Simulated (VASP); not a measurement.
# SiC in VASP: a series of runs

SiC is run at these levels: PBEsol; tasks: single point.

All numbers are computed with VASP 6.6.1; they aren't measurements. Logs are shortened: lines on timing, memory, paths and dates and some standing lists are left out, and cuts for length are marked.

## (1) The cell of the first run

The structure is hexagonal, space group P6_3mc (No. 186). Conventional cell: a = 3.060 Å, b = 3.060 Å, c = 5.022 Å, α = 90.00°, β = 90.00°, γ = 120.00°. Within 2.5 Å of Si (site symmetry 3m) lie 4 C at 1.87 to 1.89 Å. Within 2.5 Å of C (site symmetry 3m) lie 4 Si at 1.87 to 1.89 Å.

## (2) Single point, PBEsol

INCAR reads:

```
SYSTEM = SiC
PREC = Accurate ; ENCUT = 600
EDIFF = 1E-6 ; ISMEAR = 0
SIGMA = 0.01 ; LREAL = .False.
LASPH = .True. ; NELM = 120
ALGO = Normal ; ISIF = 2
LWAVE = .False. ; LCHARG = .False.
GGA = PS ; NBANDS = 16
GGA_COMPAT = .False.
```

KPOINTS reads:

```
regular mesh
0
Gamma
  8 8 6
  0 0 0
```

POSCAR reads:

```
SiC
1.0
    3.0603925614      0.0000000000      0.0000000000
   -1.5301962807      2.6503777037      0.0000000000
    0.0000000000      0.0000000000      5.0222993595
Si C
2 2
Direct
    0.3333333333      0.6666666667      0.0045933970
    0.6666666667      0.3333333333      0.5045933970
    0.3333333333      0.6666666667      0.3804066030
    0.6666666667      0.3333333333      0.8804066030
```

Potentials or basis: VASP PAW PBE potentials, release 64 (Si, C).

Launch:

```bash
$ cat potpaw_PBE.64/Si/POTCAR potpaw_PBE.64/C/POTCAR > POTCAR
$ mpirun -np 1 vasp_std > vasp.out
```

OUTCAR:

```text
SYSTEM = SiC
   PREC = Accurate
   ENCUT = 600
   EDIFF = 1E-6
   ISMEAR = 0
   LREAL = .False.
   LASPH = .True.
   NELM = 120
   ISIF = 2
   GGA = PS

 ion  position               nearest neighbor table
   1  0.333  0.667  0.005-   4 1.87   4 1.87   4 1.87   3 1.89   2 3.07   2 3.07   2 3.07   2 3.07
                             2 3.07   2 3.07
   2  0.667  0.333  0.505-   3 1.87   3 1.87   3 1.87   4 1.89   1 3.07   1 3.07   1 3.07   1 3.07
                             1 3.07   1 3.07
   3  0.333  0.667  0.380-   2 1.87   2 1.87   2 1.87   1 1.89
   4  0.667  0.333  0.880-   1 1.87   1 1.87   1 1.87   2 1.89

  LATTYP: Found a hexagonal cell.
 ALAT       =     3.0603925614
 C/A-ratio  =     1.6410637716

  Lattice vectors:

 A1 = (   3.0603925614,   0.0000000000,   0.0000000000)
 A2 = (  -1.5301962807,   2.6503777037,   0.0000000000)
 A3 = (   0.0000000000,   0.0000000000,   5.0222993595)

Analysis of symmetry for initial positions (statically):
=====================================================================
 Subroutine PRICEL returns:
 Original cell was already a primitive cell.

 Routine SETGRP: Setting up the symmetry group for a
 hexagonal supercell.

 Subroutine GETGRP returns: Found 12 space group operations
 (whereof  6 operations were pure point group operations)
 out of a pool of 24 trial point group operations.

The static configuration has the point symmetry C_3v.
 The point group associated with its full space group is C_6v.

Analysis of symmetry for dynamics (positions and initial velocities):
=====================================================================
 Subroutine PRICEL returns:
 Original cell was already a primitive cell.

 Routine SETGRP: Setting up the symmetry group for a
 hexagonal supercell.

 Subroutine GETGRP returns: Found 12 space group operations
 (whereof  6 operations were pure point group operations)
 out of a pool of 24 trial point group operations.

The dynamic configuration has the point symmetry C_3v.
 The point group associated with its full space group is C_6v.

 Subroutine INISYM returns: Found 12 space group operations
 (whereof  6 operations are pure point group operations),
 and found     1 'primitive' translations

----------------------------------------------------------------------------------------

                                     Primitive cell

  volume of cell :      40.7369

  direct lattice vectors                    reciprocal lattice vectors
     3.060392561  0.000000000  0.000000000     0.326755467  0.188652357  0.000000000
    -1.530196281  2.650377704  0.000000000     0.000000000  0.377304713  0.000000000
     0.000000000  0.000000000  5.022299359     0.000000000  0.000000000  0.199111986

  length of vectors
     3.060392561  3.060392561  5.022299359     0.377304713  0.377304713  0.199111986

  position of ions in fractional coordinates (direct lattice)
     0.333333333  0.666666667  0.004593397
     0.666666667  0.333333333  0.504593397
     0.333333333  0.666666667  0.380406603
     0.666666667  0.333333333  0.880406603

  ion indices of the primitive-cell ions
   primitive index   ion index
                 1           1
                 2           2
                 3           3
                 4           4

----------------------------------------------------------------------------------------

 KPOINTS: regular mesh

Automatic generation of k-mesh.
 Grid dimensions read from file:
 generate k-points for:    8    8    6

 Generating k-lattice:

  Cartesian coordinates                     Fractional coordinates (reciprocal lattice)
     0.040844433  0.023581545  0.000000000     0.125000000 -0.000000000  0.000000000
     0.000000000  0.047163089  0.000000000     0.000000000  0.125000000  0.000000000
     0.000000000  0.000000000  0.033185331     0.000000000  0.000000000  0.166666667

  Length of vectors
     0.047163089  0.047163089  0.033185331

  Shift w.r.t. Gamma in fractional coordinates (k-lattice)
     0.000000000  0.000000000  0.000000000

 Subroutine IBZKPT returns following result:
 ===========================================

 Found     40 irreducible k-points:

 Following reciprocal coordinates:
            Coordinates               Weight
  0.000000  0.000000  0.000000      1.000000
  0.125000 -0.000000  0.000000      6.000000
  0.250000 -0.000000  0.000000      6.000000
  0.375000 -0.000000  0.000000      6.000000
  0.500000 -0.000000  0.000000      3.000000
  0.125000  0.125000  0.000000      6.000000
[... 16 lines left out ...]
  0.250000 -0.000000  0.333333     12.000000
  0.375000 -0.000000  0.333333     12.000000
 [... further k-points ...]
   k-points           NKPTS =     40   k-points in BZ     NKDIM =     40   number of bands    NBANDS=     16
   number of dos      NEDOS =    301   number of ions     NIONS =      4
   total plane-waves  NPLWV =  23040
   dimension x,y,z NGX =    24 NGY =   24 NGZ =   40
   dimension x,y,z NGXF=    48 NGYF=   48 NGZF=   80
   ions per type =               2   2
   NGX,Y,Z   is equivalent  to a cutoff of  13.04, 13.04, 13.24 a.u.
   NGXF,Y,Z  is equivalent  to a cutoff of  26.07, 26.07, 26.48 a.u.
 SYSTEM =  SiC
   PREC   = accura    normal or accurate (medium, high low for compatibility)
   ISTART =      0    job   : 0-new  1-cont  2-samecut
   ICHARG =      2    charge: 1-file 2-atom 10-const
   ISPIN  =      1    spin polarized calculation?
   LNONCOLLINEAR =      F non collinear calculations
   LSORBIT =      F    spin-orbit coupling
   LASPH  =      T    aspherical Exc in radial PAW
   ENCUT  =  600.0 eV  44.10 Ry    6.64 a.u.   6.11  6.11 10.03*2*pi/ulx,y,z
   NELM   =    120;   NELMIN=  2; NELMDL= -5     # of ELM steps
   EDIFF  = 0.1E-05   stopping-criterion for ELM
   LREAL  =      F    real-space projection
   EDIFFG = 0.1E-04   stopping-criterion for IOM
   NSW    =      0    number of steps for IOM
   IBRION =     -1    ionic relax: 0-MD 1-quasi-New 2-CG
   NFREE  =      0    steps in history (QN), initial steepest desc. (CG)
   ISIF   =      2    stress and relaxation
   ISYM   =      2    0-nonsym 1-usesym 2-fastsym
   POTIM  = 0.5000    time-step for ionic-motion
   TEBEG  =    0.0;   TEEND  =   0.0 temperature during run
   PSTRESS=    0.0 pullay stress
   NELECT =      16.0000    total number of electrons
   NUPDOWN=      -1.0000    fix difference up-down
   EMIN   =  10.00;   EMAX   =-10.00  energy-range for DOS
   EFERMI =   0.00;   METHOD = LEGACY
   ISMEAR =     0;   SIGMA  =   0.01  broadening in eV -4-tet -1-fermi 0-gaus
   EFERMI_NEDOS =   21; number of points for ismear=-14 and -15
   IALGO  =     38    algorithm
   IMIX   =      4    mixing-type and parameters
     AMIX     =   0.40;   BMIX     =  1.00
     AMIX_MAG =   1.60;   BMIX_MAG =  1.00
  volume/ion in A,a.u.               =      10.18        68.73
  Fermi-wavevector in a.u.,A,eV,Ry     =   1.198907  2.265607 19.556729  1.437379
  Thomas-Fermi vector in A             =   2.334784
   LORBIT       =      0    0 simple, 1 ext, 2 COOP (PROOUT), +10 PAW based schemes
   GGA     = PS    functional components
   LHFCALC =     F    Hartree Fock is set to
   AEXX    =    0.0000 exact exchange contribution
   IVDW    =     0    specifies the selected vdW correction
   LEPSILON=     F    determine dielectric tensor
   LRPA    =     F    only Hartree local field effects (RPA)
 non-spin polarized calculation
 Gauss-broadening in eV      SIGMA  =   0.01
  energy-cutoff  :      600.00
  volume of cell :       40.74
 maximum number of plane-waves:      1376
   NGX = 13   NGY = 13   NGZ = 21

 number of electron      15.9999999 magnetization

 Free energy of the ion-electron system (eV)
  ---------------------------------------------------
  ext. energy  EPLUGINS =         0.00000000
  ---------------------------------------------------
  free energy    TOTEN  =       -31.81501314 eV

  energy without entropy =      -31.81501314  energy(sigma->0) =      -31.81501314

 E-fermi :   8.4796     XC(G=0): -11.5650

 val. band max:        8.3834414307   @ k =   0.0000   0.0000   0.0000
 cond. band min:      10.7325956288   @ k =   0.3750   0.2500   0.0000
 fundamental gap:      2.3491541981
 Fermi energy:         8.4796449504

 k-point     1 :       0.0000    0.0000    0.0000
  band No.  band energies     occupation
      1      -7.3298      2.00000
      2      -3.6678      2.00000
      3      -0.4688      2.00000
      4       7.0538      2.00000
      5       7.0538      2.00000
      6       8.2696      2.00000
[... 8 lines left out ...]
     15      17.3834      0.00000
     16      19.7226      0.00000

 k-point     2 :       0.1250   -0.0000    0.0000
  band No.  band energies     occupation
      1      -7.0549      2.00000
      2      -3.4342      2.00000
      3      -0.2137      2.00000
      4       5.6523      2.00000
      5       6.6093      2.00000
      6       7.4197      2.00000
[... 8 lines left out ...]
     15      17.9917      0.00000
     16      18.1972      0.00000

 k-point     3 :       0.2500   -0.0000    0.0000
  band No.  band energies     occupation
      1      -6.2473      2.00000
      2      -2.7888      2.00000
      3       0.4917      2.00000
      4       3.1828      2.00000
      5       5.4118      2.00000
      6       5.8195      2.00000
[... 8 lines left out ...]
     15      18.4480      0.00000
     16      19.1933      0.00000

 k-point     4 :       0.3750   -0.0000    0.0000
  band No.  band energies     occupation
      1      -4.9916      2.00000
      2      -2.1228      2.00000
      3       0.6818      2.00000
      4       2.0680      2.00000
      5       3.3265      2.00000
      6       5.2220      2.00000
[... 8 lines left out ...]
     15      19.6670      0.00000
     16      20.5214      0.00000
[... 324 lines left out ...]
 k-point    22 :       0.1250   -0.0000    0.3333
  band No.  band energies     occupation
      1      -6.5103      2.00000
      2      -4.9662      2.00000
      3       2.1443      2.00000
      4       5.6973      2.00000
      5       6.0887      2.00000
      6       6.9471      2.00000
[... 8 lines left out ...]
     15      17.1307      0.00000
     16      18.9569      0.00000

 k-point    23 :       0.2500   -0.0000    0.3333
  band No.  band energies     occupation
      1      -5.7143      2.00000
      2      -4.2176      2.00000
      3       2.2792      2.00000
      4       4.0065      2.00000
      5       4.2952      2.00000
      6       6.2056      2.00000
[... 8 lines left out ...]
     15      18.7687      0.00000
     16      19.3240      0.00000

 k-point    24 :       0.3750   -0.0000    0.3333
  band No.  band energies     occupation
      1      -4.4901      2.00000
      2      -3.1494      2.00000
      3       0.7193      2.00000
      4       1.9919      2.00000
      5       4.2783      2.00000
      6       5.6310      2.00000
[... 8 lines left out ...]
     15      20.1649      0.00000
     16      20.4209      0.00000

 [... further k-points ...]
[... 5 lines left out ...]
  --------------------------------------------------------------------------------------
  -------------------------------------------------------------------------------------
  Total        0.9521769      0.9521769      0.9234275      0.0000000      0.0000000      0.0000000
  in kB       37.4490408     37.4490408     36.3183328      0.0000000      0.0000000      0.0000000
  external PRESSURE =      37.0721382 kB  Pullay stress =       0.0000000 kB

 VOLUME and BASIS-vectors are now :
 -----------------------------------------------------------------------------
  energy-cutoff  :      600.00
  volume of cell :       40.74
      direct lattice vectors                 reciprocal lattice vectors
     3.060392561  0.000000000  0.000000000     0.326755467  0.188652357  0.000000000
    -1.530196281  2.650377704  0.000000000     0.000000000  0.377304713  0.000000000
     0.000000000  0.000000000  5.022299359     0.000000000  0.000000000  0.199111986

 POSITION                                       TOTAL-FORCE (eV/Angst)
 -----------------------------------------------------------------------------------
     -0.00000      1.76692      0.02307        -0.000000      0.000000      0.002298
      1.53020      0.88346      2.53422         0.000000     -0.000000      0.002298
     -0.00000      1.76692      1.91052        -0.000000      0.000000     -0.002298
      1.53020      0.88346      4.42167         0.000000      0.000000     -0.002298
 -----------------------------------------------------------------------------------
    total drift:                               -0.000000      0.000000     -0.000120

  FREE ENERGIE OF THE ION-ELECTRON SYSTEM (eV)
  ---------------------------------------------------
  free  energy   TOTEN  =       -31.8150131363 eV

  energy  without entropy=      -31.8150131363  energy(sigma->0) =      -31.81501314
```

Run time: 24 s. Hardware: 1 thread of Intel Xeon 8259CL, shared host; peak memory 0.17 GiB.

Results:

```
Free energy            : -31.8150 eV
Pressure               : 3.7 GPa
Band gap on the k mesh : 2.35 eV (least direct gap 3.88 eV)
```

Forces in eV/Å, atoms in the order of the input:
```
Si   0.000  0.000  0.002
Si   0.000  0.000  0.002
C    0.000  0.000 -0.002
C    0.000  0.000 -0.002
```

Caveat: the cell stands under pressure; the PAW data sets were made with another functional, which shifts forces and pressure a little.

## (3) Single point, PBEsol (z stretched by -0.5 %, x and y held)

INCAR reads:

```
SYSTEM = SiC
  PREC = Accurate
  ENCUT = 600
  EDIFF = 1E-6
  ISMEAR = 0
  SIGMA = 0.01
  LREAL = .False.
  LASPH = .True.
  NELM = 120
  ALGO = Normal
  ISIF = 2
  LWAVE = .False.
  LCHARG = .True.
  GGA = PS
  LELF = .True.
  LVHAR = .True.
  NBANDS = 16
  GGA_COMPAT = .False.
```

KPOINTS is that of step 2.

POSCAR reads:

```
SiC
1.0
    3.0757714184      0.0000000000      0.0000000000
   -1.5378857092      2.6636961846      0.0000000000
    0.0000000000      0.0000000000      5.0222993595
Si C
2 2
Direct
    0.3333333333      0.6666666667      0.0043048128
    0.6666666667      0.3333333333      0.5043048128
    0.3333333333      0.6666666667      0.3806951872
    0.6666666667      0.3333333333      0.8806951872
```

Potentials or basis: VASP PAW PBE potentials, release 64 (Si, C).

Launch:

```bash
$ cat potpaw_PBE.64/Si/POTCAR potpaw_PBE.64/C/POTCAR > POTCAR
$ mpirun -np 1 vasp_std > vasp.out
```

OUTCAR:

```text
SYSTEM = SiC
   PREC = Accurate
   ENCUT = 600
   EDIFF = 1E-6
   ISMEAR = 0
   LREAL = .False.
   LASPH = .True.
   NELM = 120
   ISIF = 2
   GGA = PS

 ion  position               nearest neighbor table
   1  0.333  0.667  0.004-   4 1.88   4 1.88   4 1.88   3 1.89   2 3.08   2 3.08   2 3.08   2 3.08
                             2 3.08   2 3.08
   2  0.667  0.333  0.504-   3 1.88   3 1.88   3 1.88   4 1.89   1 3.08   1 3.08   1 3.08   1 3.08
                             1 3.08   1 3.08
   3  0.333  0.667  0.381-   2 1.88   2 1.88   2 1.88   1 1.89
   4  0.667  0.333  0.881-   1 1.88   1 1.88   1 1.88   2 1.89

  LATTYP: Found a hexagonal cell.
 ALAT       =     3.0757714184
 C/A-ratio  =     1.6328584528

  Lattice vectors:

 A1 = (   3.0757714184,   0.0000000000,   0.0000000000)
 A2 = (  -1.5378857092,   2.6636961846,   0.0000000000)
 A3 = (   0.0000000000,   0.0000000000,   5.0222993595)

Analysis of symmetry for initial positions (statically):
=====================================================================
 Subroutine PRICEL returns:
 Original cell was already a primitive cell.

 Routine SETGRP: Setting up the symmetry group for a
 hexagonal supercell.

 Subroutine GETGRP returns: Found 12 space group operations
 (whereof  6 operations were pure point group operations)
[... 171 lines left out ...]
 E-fermi :   8.3599     XC(G=0): -11.5212

 val. band max:        8.2550206038   @ k =   0.0000   0.0000   0.0000
 cond. band min:      10.6576202203   @ k =   0.3750   0.2500   0.0000
 fundamental gap:      2.4025996165
 Fermi energy:         8.3598964790

 k-point     1 :       0.0000    0.0000    0.0000
  band No.  band energies     occupation
      1      -7.3640      2.00000
      2      -3.7023      2.00000
      3      -0.5077      2.00000
      4       6.9072      2.00000
      5       6.9072      2.00000
      6       8.1919      2.00000
[... 433 lines left out ...]
      3       0.6283      2.00000
      4       1.9009      2.00000
      5       4.2156      2.00000
      6       5.5060      2.00000
[... 8 lines left out ...]
     15      19.9649      0.00000
     16      20.1877      0.00000

 [... further k-points ...]
[... 5 lines left out ...]
  --------------------------------------------------------------------------------------
  -------------------------------------------------------------------------------------
  Total        0.1433442      0.1433442      0.7680460      0.0000000      0.0000000     -0.0000000
  in kB        5.5814801      5.5814801     29.9058705      0.0000000      0.0000000     -0.0000000
  external PRESSURE =      13.6896102 kB  Pullay stress =       0.0000000 kB

 VOLUME and BASIS-vectors are now :
 -----------------------------------------------------------------------------
  energy-cutoff  :      600.00
  volume of cell :       41.15
      direct lattice vectors                 reciprocal lattice vectors
     3.075771418  0.000000000  0.000000000     0.325121689  0.187709095  0.000000000
    -1.537885709  2.663696185  0.000000000     0.000000000  0.375418190  0.000000000
     0.000000000  0.000000000  5.022299359     0.000000000  0.000000000  0.199111986

 POSITION                                       TOTAL-FORCE (eV/Angst)
 -----------------------------------------------------------------------------------
     -0.00000      1.77580      0.02162        -0.000000      0.000000      0.000081
      1.53789      0.88790      2.53277         0.000000     -0.000000      0.000081
     -0.00000      1.77580      1.91197        -0.000000      0.000000     -0.000081
      1.53789      0.88790      4.42311         0.000000      0.000000     -0.000081
 -----------------------------------------------------------------------------------
    total drift:                               -0.000000      0.000000     -0.000261

  FREE ENERGIE OF THE ION-ELECTRON SYSTEM (eV)
  ---------------------------------------------------
  free  energy   TOTEN  =       -31.8208735045 eV

  energy  without entropy=      -31.8208735045  energy(sigma->0) =      -31.82087350
```

stdout:

```text
POSCAR found type information on POSCAR SiC
 POSCAR found :  2 types and       4 ions
 scaLAPACK will be used
 -----------------------------------------------------------------------------
|                                                                             |
|                                                                             |
|     You enforced a specific xc type in the INCAR file but a different       |
|     I HOPE YOU KNOW WHAT YOU ARE DOING!                                     |
|                                                                             |
 -----------------------------------------------------------------------------

 LDA part: xc-table for (Slater+PW92), standard interpolation
 POSCAR, INCAR and KPOINTS ok, starting setup
 FFT: planning ... GRIDC
 FFT: planning ... GRID_SOFT
 FFT: planning ... GRID
 WAVECAR not read
 entering main loop
```

Wall time 41 s (1 thread of Intel Xeon 8259CL, shared host); peak memory 0.18 GiB.

What came out:

```yaml
Free_energy: -31.8209 eV
Pressure: 1.4 GPa
Band_gap_on_the_k_mesh: 2.40 eV (least direct gap 3.82 eV)
```

Caveat: the cell differs from its parent crystal (z stretched by -0.5 %, x and y held); the PAW data sets were made with another functional, which shifts forces and pressure a little.

[end of part 1 of 2]
